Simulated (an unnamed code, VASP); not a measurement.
## Pb in VASP and in the unnamed code

```
CELL_PARAMETERS angstrom
2.97301 -1.74671 -0.49314
2.97301 1.74671 -0.49314
-3.05900 0.00000 6.28910
ATOMIC_POSITIONS crystal
Pb 0.00000 0.00000 0.25000
Pb 0.00000 0.00000 0.75000
```

Alike in both runs: functional PBEsol; k mesh 14 × 14 × 8; occupations gaussian, width 0.1 eV; no spin polarisation.

The unnamed code relaxed the structure, and its values are those at the end. VASP's run is a single point on that final structure, the one shown.

|  | VASP | unnamed code |
| --- | --- | --- |
| version | VASP 6.6.1 | unnamed code |
| potentials or method | VASP PAW PBE potentials, release 64 (Pb_d) | scalar-relativistic, plane waves, PAW |
| plane-wave cutoff (eV) | 500 | 420 |
| valence electrons in the cell | 28 | 28 |

VASP gave:

| Property | Result |
| --- | --- |
| gap on the k mesh at the Fermi level (eV) | none |
| pressure (GPa) | -0.1 |

Question: What did the unnamed code give for the same quantities?

Answer: gap on the k mesh at the Fermi level (eV): none; pressure (GPa): 0.0.

VASP's potentials were made for PBE, not for PBEsol. A gap of «none» marks a metal or a gap that the smearing closes. The unnamed code's warnings: structure snapped to symmetry.

Neither program's run includes spin-orbit coupling.
